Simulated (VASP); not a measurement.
# Cr (Fmmm) in VASP: single point with PBE

Aim: the single point of Cr with PBE.

Program: VASP 6.6.1. These are calculated values, not measurements. Logs are shortened: lines on timing, memory, paths and dates and some standing lists are left out, and cuts for length are marked.

**1. The cell of the first run**

It takes space group Fmmm (No. 69, orthorhombic). Conventional cell: a = 2.770 Å, b = 3.985 Å, c = 8.734 Å, α = 90.00°, β = 90.00°, γ = 90.00°. Cr (site symmetry mm2) has 11 Cr at 2.29 to 2.87 Å within 3.0 Å.

**2. Single point, PBE**

INCAR

```
PREC = Accurate
ENCUT = 520
EDIFF = 1E-7
ISMEAR = 0
SIGMA = 0.1
LREAL = F
LASPH = T
NELM = 100
ALGO = Fast
ISIF = 2
LWAVE = F
LCHARG = F
GGA = PE
NBANDS = 19
```

KPOINTS

```
regular mesh
0
Gamma
  24 24 24
```

POSCAR

```
Cr
1.0
    0.0000000000      1.9923328925      4.3667857488
    1.3852080036      0.0000000000      4.3667857488
    1.3852080036      1.9923328925      0.0000000000
Cr
2
Direct
    0.1313412929      0.1313412929      0.8686587071
    0.8686587071      0.8686587071      0.1313412929
```

Potentials or basis: VASP PAW PBE potentials, release 64 (Cr_pv).

Launch:

```
$ cat potpaw_PBE.64/Cr_pv/POTCAR > POTCAR
$ mpirun -np 1 vasp_std > vasp.out
```

OUTCAR:

```text
PREC = Accurate
   ENCUT = 520
   EDIFF = 1E-7
   ISMEAR = 0
   LREAL = F
   LASPH = T
   NELM = 100
   ISIF = 2
   GGA = PE

 ion  position               nearest neighbor table
   1  0.131  0.131  0.869-   2 2.29   2 2.49   2 2.49   2 2.87   2 2.87
   2  0.869  0.869  0.131-   1 2.29   1 2.49   1 2.49   1 2.87   1 2.87

  LATTYP: Found a face centered orthorhombic cell.
 ALAT       =     2.7704160072
 B/A-ratio  =     1.4382914965
 C/A-ratio  =     3.1524404548

  Lattice vectors:

 A1 = (   0.0000000000,   1.9923328925,   4.3667857488)
 A2 = (   1.3852080036,   0.0000000000,   4.3667857488)
 A3 = (   1.3852080036,   1.9923328925,   0.0000000000)

Analysis of symmetry for initial positions (statically):
=====================================================================
 Subroutine PRICEL returns:
 Original cell was already a primitive cell.

 Routine SETGRP: Setting up the symmetry group for a
 face centered orthorhombic supercell.

 Subroutine GETGRP returns: Found  8 space group operations
 (whereof  8 operations were pure point group operations)
 out of a pool of  8 trial point group operations.

The static configuration has the point symmetry D_2h.

Analysis of symmetry for dynamics (positions and initial velocities):
=====================================================================
 Subroutine PRICEL returns:
 Original cell was already a primitive cell.

 Routine SETGRP: Setting up the symmetry group for a
 face centered orthorhombic supercell.

 Subroutine GETGRP returns: Found  8 space group operations
 (whereof  8 operations were pure point group operations)
 out of a pool of  8 trial point group operations.

The dynamic configuration has the point symmetry D_2h.

 Subroutine INISYM returns: Found  8 space group operations
 (whereof  8 operations are pure point group operations),
 and found     1 'primitive' translations

----------------------------------------------------------------------------------------

                                     Primitive cell

  volume of cell :      24.1029

  direct lattice vectors                    reciprocal lattice vectors
     0.000000000  1.992332892  4.366785749    -0.360956621  0.250962077  0.114500694
     1.385208004  0.000000000  4.366785749     0.360956621 -0.250962077  0.114500694
     1.385208004  1.992332892  0.000000000     0.360956621  0.250962077 -0.114500694

  length of vectors
     4.799813343  4.581224617  2.426559616     0.454292918  0.454292918  0.454292918

  position of ions in fractional coordinates (direct lattice)
     0.131341293  0.131341293  0.868658707
     0.868658707  0.868658707  0.131341293

  ion indices of the primitive-cell ions
   primitive index   ion index
                 1           1
                 2           2

----------------------------------------------------------------------------------------

 KPOINTS: regular mesh

Automatic generation of k-mesh.
 Grid dimensions read from file:
 generate k-points for:   24   24   24

 Generating k-lattice:

  Cartesian coordinates                     Fractional coordinates (reciprocal lattice)
    -0.015039859  0.010456753  0.004770862     0.041666667  0.000000000 -0.000000000
     0.015039859 -0.010456753  0.004770862     0.000000000  0.041666667  0.000000000
     0.015039859  0.010456753 -0.004770862    -0.000000000  0.000000000  0.041666667

  Length of vectors
     0.018928872  0.018928872  0.018928872

  Shift w.r.t. Gamma in fractional coordinates (k-lattice)
     0.000000000  0.000000000  0.000000000

 Subroutine IBZKPT returns following result:
 ===========================================

 Found   1963 irreducible k-points:

 Following reciprocal coordinates:
            Coordinates               Weight
  0.000000  0.000000  0.000000      1.000000
  0.041667  0.000000  0.000000      8.000000
  0.083333  0.000000  0.000000      8.000000
  0.125000 -0.000000  0.000000      8.000000
  0.166667 -0.000000  0.000000      8.000000
  0.208333  0.000000  0.000000      8.000000
[... 16 lines left out ...]
  0.416667  0.041667  0.000000      8.000000
  0.458333  0.041667  0.000000      8.000000
 [... further k-points ...]
   k-points           NKPTS =   1963   k-points in BZ     NKDIM =   1963   number of bands    NBANDS=     19
   number of dos      NEDOS =    301   number of ions     NIONS =      2
   total plane-waves  NPLWV =  23328
   dimension x,y,z NGX =    36 NGY =   36 NGZ =   18
   dimension x,y,z NGXF=    72 NGYF=   72 NGZF=   36
   ions per type =               2
   NGX,Y,Z   is equivalent  to a cutoff of  12.47, 13.06, 12.33 a.u.
   NGXF,Y,Z  is equivalent  to a cutoff of  24.94, 26.13, 24.66 a.u.
 SYSTEM =  unknown system
   PREC   = accura    normal or accurate (medium, high low for compatibility)
   ISTART =      0    job   : 0-new  1-cont  2-samecut
   ICHARG =      2    charge: 1-file 2-atom 10-const
   ISPIN  =      1    spin polarized calculation?
   LNONCOLLINEAR =      F non collinear calculations
   LSORBIT =      F    spin-orbit coupling
   LASPH  =      T    aspherical Exc in radial PAW
   ENCUT  =  520.0 eV  38.22 Ry    6.18 a.u.   8.92  8.52  4.51*2*pi/ulx,y,z
   NELM   =    100;   NELMIN=  2; NELMDL= -5     # of ELM steps
   EDIFF  = 0.1E-06   stopping-criterion for ELM
   LREAL  =      F    real-space projection
   EDIFFG = 0.1E-05   stopping-criterion for IOM
   NSW    =      0    number of steps for IOM
   IBRION =     -1    ionic relax: 0-MD 1-quasi-New 2-CG
   NFREE  =      0    steps in history (QN), initial steepest desc. (CG)
   ISIF   =      2    stress and relaxation
   ISYM   =      2    0-nonsym 1-usesym 2-fastsym
   POTIM  = 0.5000    time-step for ionic-motion
   TEBEG  =    0.0;   TEEND  =   0.0 temperature during run
   PSTRESS=    0.0 pullay stress
   NELECT =      24.0000    total number of electrons
   NUPDOWN=      -1.0000    fix difference up-down
   EMIN   =  10.00;   EMAX   =-10.00  energy-range for DOS
   EFERMI =   0.00;   METHOD = LEGACY
   ISMEAR =     0;   SIGMA  =   0.10  broadening in eV -4-tet -1-fermi 0-gaus
   EFERMI_NEDOS =   21; number of points for ismear=-14 and -15
   IALGO  =     68    algorithm
   IMIX   =      4    mixing-type and parameters
     AMIX     =   0.40;   BMIX     =  1.00
     AMIX_MAG =   1.60;   BMIX_MAG =  1.00
  volume/ion in A,a.u.               =      12.05        81.33
  Fermi-wavevector in a.u.,A,eV,Ry     =   1.634766  3.089260 36.361033  2.672461
  Thomas-Fermi vector in A             =   2.726351
   LORBIT       =      0    0 simple, 1 ext, 2 COOP (PROOUT), +10 PAW based schemes
   GGA     = PE    functional components
   LHFCALC =     F    Hartree Fock is set to
   AEXX    =    0.0000 exact exchange contribution
   IVDW    =     0    specifies the selected vdW correction
   LEPSILON=     F    determine dielectric tensor
   LRPA    =     F    only Hartree local field effects (RPA)
 non-spin polarized calculation
 RMM-DIIS sequential band-by-band and
 Gauss-broadening in eV      SIGMA  =   0.10
  energy-cutoff  :      520.00
  volume of cell :       24.10
 maximum number of plane-waves:       675
   NGX = 17   NGY = 17   NGZ =  9

 number of electron      24.0000000 magnetization

 Free energy of the ion-electron system (eV)
  ---------------------------------------------------
  ext. energy  EPLUGINS =         0.00000000
  ---------------------------------------------------
  free energy    TOTEN  =       -18.08169334 eV

  energy without entropy =      -18.07244026  energy(sigma->0) =      -18.07706680

 E-fermi :  10.4199     XC(G=0): -13.3646

 val. band max:       10.4193263477   @ k =  -0.2917   0.2917   0.1250
 cond. band min:      10.4203766455   @ k =   0.3333  -0.1667   0.2500
 fundamental gap:      0.0010502979
 Fermi energy:        10.4198701677

 k-point     1 :       0.0000    0.0000    0.0000
  band No.  band energies     occupation
      1     -33.1195      2.00000
      2     -32.2944      2.00000
      3     -32.2344      2.00000
      4     -32.1292      2.00000
      5     -32.0819      2.00000
      6     -32.0757      2.00000
[... 11 lines left out ...]
     18      12.4221      0.00000
     19      18.7592      0.00000

 k-point     2 :       0.0417    0.0000    0.0000
  band No.  band energies     occupation
      1     -33.1150      2.00000
      2     -32.3026      2.00000
      3     -32.2415      2.00000
      4     -32.1366      2.00000
      5     -32.0858      2.00000
      6     -32.0791      2.00000
[... 11 lines left out ...]
     18      12.4075      0.00000
     19      18.7785      0.00000

 k-point     3 :       0.0833    0.0000    0.0000
  band No.  band energies     occupation
      1     -33.1017      2.00000
      2     -32.3285      2.00000
      3     -32.2668      2.00000
      4     -32.1536      2.00000
      5     -32.1027      2.00000
      6     -32.0821      2.00000
[... 11 lines left out ...]
     18      12.6425      0.00000
     19      18.8358      0.00000

 k-point     4 :       0.1250   -0.0000    0.0000
  band No.  band energies     occupation
      1     -33.0806      2.00000
      2     -32.3756      2.00000
      3     -32.3161      2.00000
      4     -32.1706      2.00000
      5     -32.1258      2.00000
      6     -32.0854      2.00000
[... 11 lines left out ...]
     18      13.2926      0.00000
     19      18.9423      0.00000

 k-point     5 :       0.1667   -0.0000    0.0000
  band No.  band energies     occupation
      1     -33.0533      2.00000
      2     -32.4455      2.00000
      3     -32.3863      2.00000
      4     -32.1851      2.00000
      5     -32.1472      2.00000
      6     -32.0900      2.00000
[... 11 lines left out ...]
     18      13.9309      0.00000
     19      19.1063      0.00000
[... 334 lines left out ...]
      2     -32.7477      2.00000
      3     -32.6187      2.00000
      4     -32.2429      2.00000
      5     -32.1717      2.00000
      6     -32.1337      2.00000
[... 11 lines left out ...]
     18      14.9382      0.00000
     19      20.4757      0.00000

 k-point    22 :       0.3750    0.0417    0.0000
  band No.  band energies     occupation
      1     -32.9358      2.00000
      2     -32.8429      2.00000
      3     -32.6746      2.00000
      4     -32.2598      2.00000
      5     -32.1748      2.00000
      6     -32.1423      2.00000
[... 11 lines left out ...]
     18      15.1318      0.00000
     19      20.2472      0.00000

 k-point    23 :       0.4167    0.0417    0.0000
  band No.  band energies     occupation
      1     -32.9496      2.00000
      2     -32.9246      2.00000
      3     -32.7012      2.00000
      4     -32.2740      2.00000
      5     -32.1769      2.00000
      6     -32.1496      2.00000
[... 11 lines left out ...]
     18      15.2275      0.00000
     19      19.4199      0.00000

 k-point    24 :       0.4583    0.0417    0.0000
  band No.  band energies     occupation
      1     -32.9876      2.00000
      2     -32.9752      2.00000
      3     -32.7069      2.00000
      4     -32.2841      2.00000
      5     -32.1791      2.00000
      6     -32.1538      2.00000
[... 11 lines left out ...]
     18      15.1915      0.00000
     19      18.5370      0.00000

 [... further k-points ...]
[... 5 lines left out ...]
  --------------------------------------------------------------------------------------
  -------------------------------------------------------------------------------------
  Total       -0.0540438     -0.0662155     -0.0335137      0.0000000      0.0000000      0.0000000
  in kB       -3.5924227     -4.4015057     -2.2277368      0.0000000      0.0000000      0.0000000
  external PRESSURE =      -3.4072217 kB  Pullay stress =       0.0000000 kB

 VOLUME and BASIS-vectors are now :
 -----------------------------------------------------------------------------
  energy-cutoff  :      520.00
  volume of cell :       24.10
      direct lattice vectors                 reciprocal lattice vectors
     0.000000000  1.992332892  4.366785749    -0.360956621  0.250962077  0.114500694
     1.385208004  0.000000000  4.366785749     0.360956621 -0.250962077  0.114500694
     1.385208004  1.992332892  0.000000000     0.360956621  0.250962077 -0.114500694

 POSITION                                       TOTAL-FORCE (eV/Angst)
 -----------------------------------------------------------------------------------
      1.38521      1.99233      1.14708         0.000000      0.000000      0.015093
      1.38521      1.99233      7.58649         0.000000      0.000000     -0.015093
 -----------------------------------------------------------------------------------
    total drift:                               -0.000000      0.000000      0.000000

  FREE ENERGIE OF THE ION-ELECTRON SYSTEM (eV)
  ---------------------------------------------------
  free  energy   TOTEN  =       -18.0816933356 eV

  energy  without entropy=      -18.0724402599  energy(sigma->0) =      -18.07706680
```

Wall time 10 min (1 thread of Intel Xeon 6975P-C (Granite Rapids), shared host); peak memory 0.78 GiB.

Results:

```
Free energy            : -18.0817 eV
Pressure               : -0.3 GPa
Largest force          : 0.015 eV/Å
Band gap on the k mesh : zero (band 12 reaches 11.19 eV, above the bottom of band 13 at 9.89 eV)
```

Forces in eV/Å, atoms in the order of the input:
```
Cr   0.000  0.000  0.015
Cr   0.000  0.000 -0.015
```

Stress tensor (GPa, compression positive):
```
-0.36  0.00  0.00
 0.00 -0.44  0.00
 0.00  0.00 -0.22
```

Levels at points of the mesh, in eV from the Fermi level:
| k point | band 9 | band 10 | band 11 | band 12 | band 13 | band 14 | band 15 | band 16 |
| --- | --- | --- | --- | --- | --- | --- | --- | --- |
| (0.00, 0.00, 0.00) | -2.08 | -1.75 | -1.47 | 0.03 | 0.80 | 0.84 | 1.11 | 1.15 |
| (0.50, 0.00, 0.00) | -2.60 | -2.40 | -0.40 | 0.12 | 0.71 | 1.73 | 2.03 | 2.13 |
| (0.50, 0.50, 0.00) | -2.63 | -2.10 | -1.08 | -0.49 | -0.16 | 0.94 | 1.01 | 1.09 |
| (0.50, 0.00, 0.50) | -3.32 | -0.82 | -0.44 | 0.20 | 1.09 | 1.52 | 2.91 | 2.98 |
| (0.00, 0.50, 0.50) | -2.78 | -2.50 | -1.71 | -0.28 | 1.75 | 2.07 | 2.82 | 3.07 |

Caveat: the run has no spin polarisation. Spin polarisation is off, so any magnetic state and its effect on volume and gap are missing.
